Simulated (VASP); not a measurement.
# Ru (Im-3m) in VASP: single point with PBEsol

Aim: the single point of Ru with PBEsol.

All numbers are computed with VASP 6.6.1; they aren't measurements. Logs are shortened: lines on timing, memory, paths and dates and some standing lists are left out, and cuts for length are marked.

### 1 The cell of the first run

The structure is cubic, space group Im-3m (No. 229). The conventional cell has a = 3.018 Å, b = 3.018 Å, c = 3.018 Å, α = 90.00°, β = 90.00°, γ = 90.00°. Within 3.4 Å of Ru (site symmetry m-3m) lie 14 Ru at 2.61 to 3.02 Å.

This isn't the form of Ru at room conditions, which is hcp.

### 2 Single point, PBEsol

File INCAR:

```
ALGO = Normal
EDIFF = 1E-6
ENCUT = 500
GGA = PS
GGA_COMPAT = False
ISIF = 2
ISMEAR = 0
LASPH = True
LCHARG = False
LREAL = False
LWAVE = False
NBANDS = 13
NELM = 120
PREC = Accurate
SIGMA = 0.1
```

File KPOINTS:

```
k-points
0
Gamma
  20 20 20
```

File POSCAR:

```
Ru
1.0
   -1.5091995744      1.5091995744      1.5091995744
    1.5091995744     -1.5091995744      1.5091995744
    1.5091995744      1.5091995744     -1.5091995744
Ru
1
Direct
    0.0000000000      0.0000000000      0.0000000000
```

Potentials or basis: VASP PAW PBE potentials, release 64 (Ru_pv).

On the command line:

```bash
cat potpaw_PBE.64/Ru_pv/POTCAR > POTCAR
mpirun -np 1 vasp_std > vasp.out
```

OUTCAR:

```text
EDIFF = 1E-6
   ENCUT = 500
   GGA = PS
   ISIF = 2
   ISMEAR = 0
   LASPH = True
   LREAL = False
   NELM = 120
   PREC = Accurate

 ion  position               nearest neighbor table
   1  0.000  0.000  0.000-

  LATTYP: Found a body centered cubic cell.
 ALAT       =     3.0183991488

  Lattice vectors:

 A1 = (  -1.5091995744,   1.5091995744,   1.5091995744)
 A2 = (   1.5091995744,  -1.5091995744,   1.5091995744)
 A3 = (   1.5091995744,   1.5091995744,  -1.5091995744)

Analysis of symmetry for initial positions (statically):
=====================================================================
 Subroutine PRICEL returns:
 Original cell was already a primitive cell.

 Routine SETGRP: Setting up the symmetry group for a
 body centered cubic supercell.

 Subroutine GETGRP returns: Found 48 space group operations
 (whereof 48 operations were pure point group operations)
 out of a pool of 48 trial point group operations.

The static configuration has the point symmetry O_h .

Analysis of symmetry for dynamics (positions and initial velocities):
=====================================================================
 Subroutine PRICEL returns:
 Original cell was already a primitive cell.

 Routine SETGRP: Setting up the symmetry group for a
 body centered cubic supercell.

 Subroutine GETGRP returns: Found 48 space group operations
 (whereof 48 operations were pure point group operations)
 out of a pool of 48 trial point group operations.

The dynamic configuration has the point symmetry O_h .

 Subroutine INISYM returns: Found 48 space group operations
 (whereof 48 operations are pure point group operations),
 and found     1 'primitive' translations

----------------------------------------------------------------------------------------

                                     Primitive cell

  volume of cell :      13.7499

  direct lattice vectors                    reciprocal lattice vectors
    -1.509199574  1.509199574  1.509199574     0.000000000  0.331301445  0.331301445
     1.509199574 -1.509199574  1.509199574     0.331301445  0.000000000  0.331301445
     1.509199574  1.509199574 -1.509199574     0.331301445  0.331301445  0.000000000

  length of vectors
     2.614010342  2.614010342  2.614010342     0.468530997  0.468530997  0.468530997

  position of ions in fractional coordinates (direct lattice)
     0.000000000  0.000000000  0.000000000

[... 76 lines left out ...]
   LREAL  =      F    real-space projection
   EDIFFG = 0.1E-04   stopping-criterion for IOM
   NSW    =      0    number of steps for IOM
   IBRION =     -1    ionic relax: 0-MD 1-quasi-New 2-CG
   NFREE  =      0    steps in history (QN), initial steepest desc. (CG)
   ISIF   =      2    stress and relaxation
   ISYM   =      2    0-nonsym 1-usesym 2-fastsym
   POTIM  = 0.5000    time-step for ionic-motion
   TEBEG  =    0.0;   TEEND  =   0.0 temperature during run
   PSTRESS=    0.0 pullay stress
   NELECT =      14.0000    total number of electrons
   NUPDOWN=      -1.0000    fix difference up-down
   EMIN   =  10.00;   EMAX   =-10.00  energy-range for DOS
   EFERMI =   0.00;   METHOD = LEGACY
   ISMEAR =     0;   SIGMA  =   0.10  broadening in eV -4-tet -1-fermi 0-gaus
   EFERMI_NEDOS =   21; number of points for ismear=-14 and -15
   IALGO  =     38    algorithm
   IMIX   =      4    mixing-type and parameters
     AMIX     =   0.40;   BMIX     =  1.00
     AMIX_MAG =   1.60;   BMIX_MAG =  1.00
  volume/ion in A,a.u.               =      13.75        92.79
  Fermi-wavevector in a.u.,A,eV,Ry     =   1.646964  3.112311 36.905684  2.712491
  Thomas-Fermi vector in A             =   2.736503
   LORBIT       =      0    0 simple, 1 ext, 2 COOP (PROOUT), +10 PAW based schemes
   GGA     = PS    functional components
   LHFCALC =     F    Hartree Fock is set to
   AEXX    =    0.0000 exact exchange contribution
   IVDW    =     0    specifies the selected vdW correction
   LEPSILON=     F    determine dielectric tensor
   LRPA    =     F    only Hartree local field effects (RPA)
 non-spin polarized calculation
 Gauss-broadening in eV      SIGMA  =   0.10
  energy-cutoff  :      500.00
  volume of cell :       13.75
 maximum number of plane-waves:       370
   NGX =  9   NGY =  9   NGZ =  9

 number of electron      13.9999995 magnetization

 Free energy of the ion-electron system (eV)
  ---------------------------------------------------
  ext. energy  EPLUGINS =         0.00000000
  ---------------------------------------------------
  free energy    TOTEN  =        -9.50986795 eV

  energy without entropy =       -9.49948334  energy(sigma->0) =       -9.50467565

 E-fermi :  12.6260     XC(G=0): -14.1919

 val. band max:       12.6240155818   @ k =   0.4000   0.1500   0.0500
 cond. band min:      12.6318077024   @ k =   0.1500   0.0500  -0.0000
 fundamental gap:      0.0077921205
 Fermi energy:        12.6260306851

 k-point     1 :       0.0000    0.0000    0.0000
  band No.  band energies     occupation
      1     -29.8851      2.00000
      2     -29.8851      2.00000
      3     -29.8851      2.00000
      4       4.4747      2.00000
      5       9.7582      2.00000
      6       9.7582      2.00000
      7       9.7582      2.00000
      8      12.5307      1.82250
      9      12.5307      1.82250
     10      23.0064      0.00000
     11      29.7489      0.00000
     12      29.7489      0.00000
     13      29.7489      0.00000
[... 354 lines left out ...]
  band No.  band energies     occupation
      1     -30.5918      2.00000
      2     -30.1210      2.00000
      3     -29.9242      2.00000
      4       6.9400      2.00000
      5       8.5658      2.00000
      6       9.8478      2.00000
      7      11.9973      2.00000
      8      12.9208      0.00003
      9      13.5061      0.00000
     10      23.0055      0.00000
     11      27.6941      0.00000
     12      28.5312      0.00000
     13      33.4902      0.00000

 [... further k-points ...]
[... 5 lines left out ...]
  --------------------------------------------------------------------------------------
  -------------------------------------------------------------------------------------
  Total       -0.0038710     -0.0038710     -0.0038710      0.0000000      0.0000000      0.0000000
  in kB       -0.4510552     -0.4510552     -0.4510552      0.0000000      0.0000000      0.0000000
  external PRESSURE =      -0.4510552 kB  Pullay stress =       0.0000000 kB

 VOLUME and BASIS-vectors are now :
 -----------------------------------------------------------------------------
  energy-cutoff  :      500.00
  volume of cell :       13.75
      direct lattice vectors                 reciprocal lattice vectors
    -1.509199574  1.509199574  1.509199574     0.000000000  0.331301445  0.331301445
     1.509199574 -1.509199574  1.509199574     0.331301445  0.000000000  0.331301445
     1.509199574  1.509199574 -1.509199574     0.331301445  0.331301445  0.000000000

 POSITION                                       TOTAL-FORCE (eV/Angst)
 -----------------------------------------------------------------------------------
      0.00000      0.00000      0.00000        -0.000000     -0.000000     -0.000000
 -----------------------------------------------------------------------------------
    total drift:                                0.000000     -0.000000      0.000000

  FREE ENERGIE OF THE ION-ELECTRON SYSTEM (eV)
  ---------------------------------------------------
  free  energy   TOTEN  =        -9.5098679542 eV

  energy  without entropy=       -9.4994833403  energy(sigma->0) =       -9.50467565
```

OSZICAR:

```text
N       E                     dE             d eps       ncg     rms          rms(c)
DAV:   1     0.101267021917E+03    0.10127E+03   -0.82385E+03  6698   0.112E+03
DAV:   2    -0.902637515281E+01   -0.11029E+03   -0.10589E+03  7231   0.316E+02
DAV:   3    -0.102293425202E+02   -0.12030E+01   -0.11965E+01  7561   0.362E+01
DAV:   4    -0.102327446555E+02   -0.34021E-02   -0.34021E-02  7116   0.208E+00
DAV:   5    -0.102327667348E+02   -0.22079E-04   -0.22078E-04  7596   0.152E-01    0.140E+01
DAV:   6    -0.956133759756E+01    0.67143E+00   -0.11406E+00  6876   0.135E+01    0.408E+00
DAV:   7    -0.951472122812E+01    0.46616E-01   -0.83818E-02  7456   0.334E+00    0.116E+00
DAV:   8    -0.950989151164E+01    0.48297E-02   -0.59854E-03  6781   0.106E+00    0.503E-02
DAV:   9    -0.950986054019E+01    0.30971E-04   -0.10343E-04  7191   0.139E-01    0.235E-02
DAV:  10    -0.950986777925E+01   -0.72391E-05   -0.29147E-06  7032   0.193E-02    0.233E-03
DAV:  11    -0.950986795423E+01   -0.17497E-06   -0.26275E-07  3638   0.670E-03
   1 F= -.95098680E+01 E0= -.95046756E+01  d E =-.103846E-01
```

stdout:

```text
POSCAR found type information on POSCAR Ru
 POSCAR found :  1 types and       1 ions
 scaLAPACK will be used
 -----------------------------------------------------------------------------
|                                                                             |
|                                                                             |
|     You enforced a specific xc type in the INCAR file but a different       |
|     I HOPE YOU KNOW WHAT YOU ARE DOING!                                     |
|                                                                             |
 -----------------------------------------------------------------------------

 LDA part: xc-table for (Slater+PW92), standard interpolation
 POSCAR, INCAR and KPOINTS ok, starting setup
 FFT: planning ... GRIDC
 FFT: planning ... GRID_SOFT
 FFT: planning ... GRID
 WAVECAR not read
 entering main loop
```

Run time: 40 s. Hardware: 1 thread of Intel Xeon (Emerald Rapids), shared host; peak memory 0.16 GiB.

Results:

```
Free energy            : -9.5099 eV
Pressure               : 0.0 GPa
Band gap on the k mesh : zero (bands 7 and 8 overlap by 3.70 eV)
```

Levels at points of the mesh, in eV from the Fermi level:
| k point | band 4 | band 5 | band 6 | band 7 | band 8 | band 9 | band 10 | band 11 |
| --- | --- | --- | --- | --- | --- | --- | --- | --- |
| (0.00, 0.00, 0.00) | -8.15 | -2.87 | -2.87 | -2.87 | -0.10 | -0.10 | 10.38 | 17.12 |
| (0.50, 0.00, 0.00) | -6.33 | -4.67 | -0.11 | 0.38 | 1.15 | 2.52 | 10.29 | 10.49 |
| (0.50, 0.50, 0.50) | -6.43 | -6.43 | 1.89 | 1.89 | 1.89 | 9.35 | 9.35 | 9.35 |

Caveat: the PAW data sets were made with another functional, which shifts forces and pressure a little.
